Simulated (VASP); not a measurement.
# SbC (Pm-3m) in VASP: relaxation of cell and atoms with PBE

Aim: the relaxation of cell and atoms of SbC with PBE.

Everything below comes from runs of VASP 6.6.1. Logs are shortened: lines on timing, memory, paths and dates and some standing lists are left out, and cuts for length are marked.

**1. The cell of the first run**

Symmetry: Pm-3m, No. 221, cubic system. The conventional cell has a = 3.118 Å, b = 3.118 Å, c = 3.118 Å, α = 90.00°, β = 90.00°, γ = 90.00°. Sb (site symmetry m-3m) has 8 C at 2.70 Å and 6 Sb at 3.12 Å within 3.6 Å. C (site symmetry m-3m) has 8 Sb at 2.70 Å and 6 C at 3.12 Å within 3.6 Å.

The cell was generated, and may not be a known phase.

**2. Relaxation of cell and atoms, PBE**

Contents of INCAR:

```
SYSTEM = SbC
PREC     = Accurate       ! precision mode
ENCUT    = 600            ! plane-wave cutoff, eV
EDIFF    = 1E-7           ! SCF threshold, eV
ISMEAR   = 0              ! smearing method
SIGMA    = 0.1            ! smearing width, eV
LREAL    = .False.        ! projectors in reciprocal space
LASPH    = .True.         ! aspherical terms in the spheres
NELM     = 120            ! most SCF steps
ALGO     = Normal         ! electronic algorithm
ISIF     = 3              ! what is computed and relaxed
LWAVE    = .False.        ! write WAVECAR
LCHARG   = .False.        ! write CHGCAR
GGA      = PE             ! functional
IBRION   = 2              ! ionic algorithm
NSW      = 100            ! ionic steps
EDIFFG   = -0.01          ! ionic threshold
GGA_COMPAT= .False.      
NELMIN   = 4
```

Contents of KPOINTS:

```
regular mesh
0
Gamma
  18 18 18
  0 0 0
```

Contents of POSCAR:

```
SbC
1.0
    3.1180290284      0.0000000000      0.0000000000
    0.0000000000      3.1180290284      0.0000000000
    0.0000000000      0.0000000000      3.1180290284
Sb C
1 1
Direct
    0.0000000000      0.0000000000      0.0000000000
    0.5000000000      0.5000000000      0.5000000000
```

Potentials or basis: VASP PAW PBE potentials, release 64 (Sb, C).

The run is started by

```sh
$ cat potpaw_PBE.64/Sb/POTCAR potpaw_PBE.64/C/POTCAR > POTCAR
$ mpirun -np 1 vasp_std > vasp.out
```

OUTCAR:

```text
SYSTEM = SbC
   PREC = Accurate
   ENCUT = 600
   EDIFF = 1E-7
   ISMEAR = 0
   LREAL = .False.
   LASPH = .True.
   NELM = 120
   ISIF = 3
   GGA = PE
   IBRION = 2
   NSW = 100
   EDIFFG = -0.01
   NELMIN = 4

 ion  position               nearest neighbor table
   1  0.000  0.000  0.000-   2 2.70   2 2.70   2 2.70   2 2.70   2 2.70   2 2.70   2 2.70   2 2.70

   2  0.500  0.500  0.500-   1 2.70   1 2.70   1 2.70   1 2.70   1 2.70   1 2.70   1 2.70   1 2.70

  LATTYP: Found a simple cubic cell.
 ALAT       =     3.1180290284

  Lattice vectors:

 A1 = (   3.1180290284,   0.0000000000,   0.0000000000)
 A2 = (   0.0000000000,   3.1180290284,   0.0000000000)
 A3 = (   0.0000000000,   0.0000000000,   3.1180290284)

Analysis of symmetry for initial positions (statically):
=====================================================================
 Subroutine PRICEL returns:
 Original cell was already a primitive cell.

 Routine SETGRP: Setting up the symmetry group for a
 simple cubic supercell.

 Subroutine GETGRP returns: Found 48 space group operations
 (whereof 48 operations were pure point group operations)
 out of a pool of 48 trial point group operations.

The static configuration has the point symmetry O_h .

Analysis of symmetry for dynamics (positions and initial velocities):
=====================================================================
 Subroutine PRICEL returns:
 Original cell was already a primitive cell.

 Routine SETGRP: Setting up the symmetry group for a
 simple cubic supercell.

 Subroutine GETGRP returns: Found 48 space group operations
 (whereof 48 operations were pure point group operations)
 out of a pool of 48 trial point group operations.

The dynamic configuration has the point symmetry O_h .

 Subroutine INISYM returns: Found 48 space group operations
 (whereof 48 operations are pure point group operations),
 and found     1 'primitive' translations

----------------------------------------------------------------------------------------

                                     Primitive cell

  volume of cell :      30.3138

  direct lattice vectors                    reciprocal lattice vectors
     3.118029028  0.000000000  0.000000000     0.320715423  0.000000000  0.000000000
     0.000000000  3.118029028  0.000000000     0.000000000  0.320715423  0.000000000
     0.000000000  0.000000000  3.118029028     0.000000000  0.000000000  0.320715423

  length of vectors
     3.118029028  3.118029028  3.118029028     0.320715423  0.320715423  0.320715423

  position of ions in fractional coordinates (direct lattice)
     0.000000000  0.000000000  0.000000000
     0.500000000  0.500000000  0.500000000

  ion indices of the primitive-cell ions
   primitive index   ion index
                 1           1
                 2           2

----------------------------------------------------------------------------------------

 KPOINTS: regular mesh

Automatic generation of k-mesh.
 Grid dimensions read from file:
 generate k-points for:   18   18   18

 Generating k-lattice:

  Cartesian coordinates                     Fractional coordinates (reciprocal lattice)
     0.017817524  0.000000000  0.000000000     0.055555556  0.000000000  0.000000000
     0.000000000  0.017817524  0.000000000     0.000000000  0.055555556  0.000000000
     0.000000000  0.000000000  0.017817524     0.000000000  0.000000000  0.055555556

  Length of vectors
     0.017817524  0.017817524  0.017817524

  Shift w.r.t. Gamma in fractional coordinates (k-lattice)
     0.000000000  0.000000000  0.000000000

 Subroutine IBZKPT returns following result:
 ===========================================

 Found    220 irreducible k-points:

 Following reciprocal coordinates:
            Coordinates               Weight
  0.000000  0.000000  0.000000      1.000000
  0.055556  0.000000  0.000000      6.000000
  0.111111  0.000000  0.000000      6.000000
  0.166667  0.000000  0.000000      6.000000
  0.222222  0.000000  0.000000      6.000000
  0.277778  0.000000  0.000000      6.000000
[... 16 lines left out ...]
  0.277778  0.111111  0.000000     24.000000
  0.333333  0.111111  0.000000     24.000000
 [... further k-points ...]
   k-points           NKPTS =    220   k-points in BZ     NKDIM =    220   number of bands    NBANDS=      8
   number of dos      NEDOS =    301   number of ions     NIONS =      2
   total plane-waves  NPLWV =  21952
   dimension x,y,z NGX =    28 NGY =   28 NGZ =   28
   dimension x,y,z NGXF=    56 NGYF=   56 NGZF=   56
   ions per type =               1   1
   NGX,Y,Z   is equivalent  to a cutoff of  14.93, 14.93, 14.93 a.u.
   NGXF,Y,Z  is equivalent  to a cutoff of  29.86, 29.86, 29.86 a.u.
 SYSTEM =  SbC
   PREC   = accura    normal or accurate (medium, high low for compatibility)
   ISTART =      0    job   : 0-new  1-cont  2-samecut
   ICHARG =      2    charge: 1-file 2-atom 10-const
   ISPIN  =      1    spin polarized calculation?
   LNONCOLLINEAR =      F non collinear calculations
   LSORBIT =      F    spin-orbit coupling
   LASPH  =      T    aspherical Exc in radial PAW
   ENCUT  =  600.0 eV  44.10 Ry    6.64 a.u.   6.23  6.23  6.23*2*pi/ulx,y,z
   NELM   =    120;   NELMIN=  4; NELMDL= -5     # of ELM steps
   EDIFF  = 0.1E-06   stopping-criterion for ELM
   LREAL  =      F    real-space projection
   EDIFFG = -.1E-01   stopping-criterion for IOM
   NSW    =    100    number of steps for IOM
   IBRION =      2    ionic relax: 0-MD 1-quasi-New 2-CG
   NFREE  =      1    steps in history (QN), initial steepest desc. (CG)
   ISIF   =      3    stress and relaxation
   ISYM   =      2    0-nonsym 1-usesym 2-fastsym
   POTIM  = 0.5000    time-step for ionic-motion
   TEBEG  =    0.0;   TEEND  =   0.0 temperature during run
   PSTRESS=    0.0 pullay stress
   NELECT =       9.0000    total number of electrons
   NUPDOWN=      -1.0000    fix difference up-down
   EMIN   =  10.00;   EMAX   =-10.00  energy-range for DOS
   EFERMI =   0.00;   METHOD = LEGACY
   ISMEAR =     0;   SIGMA  =   0.10  broadening in eV -4-tet -1-fermi 0-gaus
   EFERMI_NEDOS =   21; number of points for ismear=-14 and -15
   IALGO  =     38    algorithm
   IMIX   =      4    mixing-type and parameters
     AMIX     =   0.40;   BMIX     =  1.00
     AMIX_MAG =   1.60;   BMIX_MAG =  1.00
  volume/ion in A,a.u.               =      15.16       102.28
  Fermi-wavevector in a.u.,A,eV,Ry     =   1.092133  2.063832 16.228409  1.192754
  Thomas-Fermi vector in A             =   2.228392
   LORBIT       =      0    0 simple, 1 ext, 2 COOP (PROOUT), +10 PAW based schemes
   GGA     = PE    functional components
   LHFCALC =     F    Hartree Fock is set to
   AEXX    =    0.0000 exact exchange contribution
   IVDW    =     0    specifies the selected vdW correction
   LEPSILON=     F    determine dielectric tensor
   LRPA    =     F    only Hartree local field effects (RPA)
 conjugate gradient relaxation of ions
 non-spin polarized calculation
 Gauss-broadening in eV      SIGMA  =   0.10
  energy-cutoff  :      600.00
  volume of cell :       30.31
 maximum number of plane-waves:      1064
 NGX is ok and might be reduce to    28
   NGX = 13   NGY = 13   NGZ = 13

--------------------------------------- Ionic step        1  -------------------------------------------

 number of electron       9.0000000 magnetization

 Free energy of the ion-electron system (eV)
  ---------------------------------------------------
  ext. energy  EPLUGINS =         0.00000000
  ---------------------------------------------------
  free energy    TOTEN  =        -8.94450501 eV

  energy without entropy =       -8.93974051  energy(sigma->0) =       -8.94212276

------------------------ aborting loop because EDIFF is reached ----------------------------------------

  FORCE on cell =-STRESS in cart. coord.  units (eV):
  Direction    XX          YY          ZZ          XY          YZ          ZX
  --------------------------------------------------------------------------------------
  -------------------------------------------------------------------------------------
  Total       -0.1504692     -0.1504692     -0.1504692      0.0000000      0.0000000      0.0000000
  in kB       -7.9527579     -7.9527579     -7.9527579      0.0000000      0.0000000      0.0000000
  external PRESSURE =      -7.9527579 kB  Pullay stress =       0.0000000 kB

 VOLUME and BASIS-vectors are now :
 -----------------------------------------------------------------------------
  energy-cutoff  :      600.00
  volume of cell :       30.31
      direct lattice vectors                 reciprocal lattice vectors
     3.118029028  0.000000000  0.000000000     0.320715423  0.000000000  0.000000000
     0.000000000  3.118029028  0.000000000     0.000000000  0.320715423  0.000000000
     0.000000000  0.000000000  3.118029028     0.000000000  0.000000000  0.320715423
[... 37 lines left out ...]
 POSITION                                       TOTAL-FORCE (eV/Angst)
 -----------------------------------------------------------------------------------
      0.00000      0.00000      0.00000        -0.000000      0.000000      0.000000
      1.55336      1.55336      1.55336         0.000000      0.000000      0.000000
 -----------------------------------------------------------------------------------
    total drift:                                0.000000      0.000000      0.000000

  FREE ENERGIE OF THE ION-ELECTRON SYSTEM (eV)
  ---------------------------------------------------
  free  energy   TOTEN  =        -8.9450266773 eV

  energy  without entropy=       -8.9403835014  energy(sigma->0) =       -8.94270509

--------------------------------------- Ionic step        3  -------------------------------------------

 number of electron       9.0000000 magnetization

 Free energy of the ion-electron system (eV)
  ---------------------------------------------------
  ext. energy  EPLUGINS =         0.00000000
  ---------------------------------------------------
  free energy    TOTEN  =        -8.94510977 eV

  energy without entropy =       -8.94044157  energy(sigma->0) =       -8.94277567

 E-fermi :   9.6066     XC(G=0): -11.4153

 val. band max:        9.5940360634   @ k =   0.3889   0.3333   0.3333
 cond. band min:       9.6196734339   @ k =   0.4444   0.3889   0.2778
 fundamental gap:      0.0256373705
 Fermi energy:         9.6066174058

 k-point     1 :       0.0000    0.0000    0.0000
  band No.  band energies     occupation
      1      -5.4938      2.00000
      2       5.5866      2.00000
      3       8.0200      2.00000
      4       8.0200      2.00000
      5       8.0200      2.00000
      6      15.1787      0.00000
      7      15.1787      0.00000
      8      17.3307      0.00000

 k-point     2 :       0.0556    0.0000    0.0000
  band No.  band energies     occupation
      1      -5.4472      2.00000
      2       5.3539      2.00000
      3       8.0613      2.00000
      4       8.0613      2.00000
      5       8.0807      2.00000
      6      15.2169      0.00000
      7      15.2302      0.00000
      8      17.2490      0.00000
[... 221 lines left out ...]
 k-point    23 :       0.2778    0.1111    0.0000
  band No.  band energies     occupation
      1      -4.1464      2.00000
      2       2.0501      2.00000
      3       7.0815      2.00000
      4       9.1021      2.00000
      5      10.4023      0.00000
      6      12.8248      0.00000
      7      15.0977      0.00000
      8      15.5354      0.00000

 k-point    24 :       0.3333    0.1111    0.0000
  band No.  band energies     occupation
      1      -3.6391      2.00000
      2       1.0850      2.00000
      3       7.4067      2.00000
      4       9.4398      1.98167
      5      10.7404      0.00000
      6      12.0511      0.00000
      7      14.7834      0.00000
      8      15.0112      0.00000

 [... further k-points ...]

------------------------ aborting loop because EDIFF is reached ----------------------------------------

  FORCE on cell =-STRESS in cart. coord.  units (eV):
  Direction    XX          YY          ZZ          XY          YZ          ZX
  --------------------------------------------------------------------------------------
  -------------------------------------------------------------------------------------
  Total        0.0010285      0.0010285      0.0010285      0.0000000      0.0000000     -0.0000000
  in kB        0.0547921      0.0547921      0.0547921      0.0000000      0.0000000     -0.0000000
  external PRESSURE =       0.0547921 kB  Pullay stress =       0.0000000 kB

 VOLUME and BASIS-vectors are now :
 -----------------------------------------------------------------------------
  energy-cutoff  :      600.00
  volume of cell :       30.07
      direct lattice vectors                 reciprocal lattice vectors
     3.109750305  0.000000000  0.000000000     0.321569226 -0.000000000 -0.000000000
     0.000000000  3.109750305  0.000000000    -0.000000000  0.321569226  0.000000000
     0.000000000  0.000000000  3.109750305     0.000000000 -0.000000000  0.321569226

 POSITION                                       TOTAL-FORCE (eV/Angst)
 -----------------------------------------------------------------------------------
      0.00000      0.00000      0.00000        -0.000000      0.000000      0.000000
      1.55488      1.55488      1.55488         0.000000      0.000000      0.000000
 -----------------------------------------------------------------------------------
    total drift:                                0.000000      0.000000      0.000000

  FREE ENERGIE OF THE ION-ELECTRON SYSTEM (eV)
  ---------------------------------------------------
  free  energy   TOTEN  =        -8.9451097710 eV

  energy  without entropy=       -8.9404415664  energy(sigma->0) =       -8.94277567

 reached required accuracy - stopping structural energy minimisation
```

Run time: 87 s. Hardware: 1 thread of Intel Xeon 8481C, shared host; peak memory 0.23 GiB.

Results:

| Property | Result |
| --- | --- |
| Free energy | -8.9451 eV |
| Relaxed volume | 15.04 Å³/atom |
| Relaxed cell | a = 3.110 Å, b = 3.110 Å, c = 3.110 Å, α = 90.00°, β = 90.00°, γ = 90.00° |
| Space group after relaxing (to 0.1 Å) | Pm-3m (No. 221) |
| Energy gained by relaxing | 0.3 meV/atom |
| Ionic steps | 3 |
| Pressure after relaxing | 0.0 GPa |

Step by step:
```tsv
step	energy change (eV)	largest force (eV/Å)	pressure (GPa)	volume (Å³)
1	0.0000	0.0000	-0.80	30.31
2	-0.0005	0.0000	0.31	29.98
3	-0.0006	0.0000	0.01	30.07
```

Final structure:
```yaml
crystal:
  lattice:
    - [3.10975, 0.00000, 0.00000]
    - [0.00000, 3.10975, 0.00000]
    - [0.00000, 0.00000, 3.10975]
  atoms:
    - { symbol: Sb, position: [0.00000, 0.00000, 0.00000] }
    - { symbol: C, position: [0.50000, 0.50000, 0.50000] }
```

Caveat: the highest band is partly filled, so the run has too few bands; spin-orbit coupling is left out, which moves the levels of the heavy elements.
